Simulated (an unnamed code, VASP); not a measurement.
ScHg in VASP and in the unnamed code

```xyz
2
Lattice="3.4800 0.0000 0.0000 0.0000 3.4800 0.0000 0.0000 0.0000 3.4800" Properties=species:S:1:pos:R:3 pbc="T T T"
Sc    1.5834    1.5834    1.5834
Hg    0.1566    0.1566    0.1566
```

Change from the starting cell: shortest bond scaled by 0.82, LAPW.

Alike in both runs: task single point; functional PBEsol; k mesh 9 × 9 × 9; occupations fermi-dirac, width 0.05 eV; no spin polarisation.

|  | VASP | unnamed code |
| --- | --- | --- |
| version | VASP 6.6.1 | unnamed code |
| potentials or method | VASP PAW PBE potentials, release 64 (Sc_sv, Hg), cutoff 520 eV | all-electron LAPW, scalar-relativistic |

The unnamed code gave:

- pressure (GPa): 6.6
- traceless stress, the component that is largest in VASP (GPa): 5.85
- rms of the force components (eV/Å): 1.545

Question: What did VASP give for the same quantities?

Answer: Pressure (GPa): 7.0; traceless stress, the component that is largest in VASP (GPa): 6.04; rms of the force components (eV/Å): 1.591.

VASP's potentials were made for PBE, not for PBEsol. Atom by atom the forces differ by 0.046 eV/Å (rms over components). The unnamed code ran all-electron here, and VASP with PAW potentials.

Spin-orbit coupling is off throughout.

How long it took:

- unnamed code: 84 s of wall time on 1 thread of an Arm Neoverse V1, started by `dft run input.yaml --threads 1 --pin off --max-ram 2048MiB --backend cpu --events-out ev --progress --plain --runs-dir out`.

Each run was timed once on a host shared with other jobs, which can slow it. A run may also have computed things that aren't shown. The unnamed code was a development build. These times show the scale of the cost.
